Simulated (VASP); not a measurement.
Runs of VASP 6.6.1 on Al. The structure is that of space group P6_3/mmc (No. 194), or close to it. The cells are those of the table. This isn't the form of Al at room conditions, which is fcc.

```tsv
task	cell	gap on the mesh (eV)	pressure (GPa)
single point	a = 2.828, b = 2.828, c = 9.367 Å, angles 90.0, 90.0, 120.0°, 4 atoms	none	(a)
single point	a = 2.741, b = 2.741, c = 9.038 Å, angles 90.0, 90.0, 120.0°, 4 atoms	none	10.1
relaxation of cell and atoms	relaxed from a = 2.827, b = 2.827, c = 9.186 Å, angles 90.0, 90.0, 120.0°, 4 atoms	none	-0.1
relaxation of cell and atoms	relaxed to -2 GPa from a = 2.827, b = 2.827, c = 9.186 Å, angles 90.0, 90.0, 120.0°, 4 atoms	none	-2.0
relaxation of cell and atoms	relaxed to 10 GPa from a = 2.827, b = 2.827, c = 9.186 Å, angles 90.0, 90.0, 120.0°, 4 atoms	none	10.0
```

Alike in all rows: level PBEsol; potentials or basis VASP PAW PBE potentials, release 64 (Al); no spin polarisation; k mesh 9 × 9 × 3; cutoff (eV) 500; smearing fermi-dirac 0.1 eV.

Fill in the values left out.

(a) 0.1.

Caveats: the PAW data sets were made with another functional, which shifts forces and pressure a little; the cell is relaxed towards a set pressure, so the run minimises the enthalpy, not the energy (at least some runs); the cell stands under pressure (at least some runs).

A gap of «none» marks levels without a gap at the run's occupations.

Wall-clock times with 4 atoms in the input: PBEsol single point (2 runs), 16 to 20 s each; PBEsol cell relaxation (3 runs), 36 to 54 s each. They ran on one MPI rank of Intel Xeon (Emerald Rapids) or Intel Xeon 8481C. Launch command: `mpirun -np 1 vasp_std > vasp.out`. Each time covers all that its run computed. The hosts were shared with other jobs.
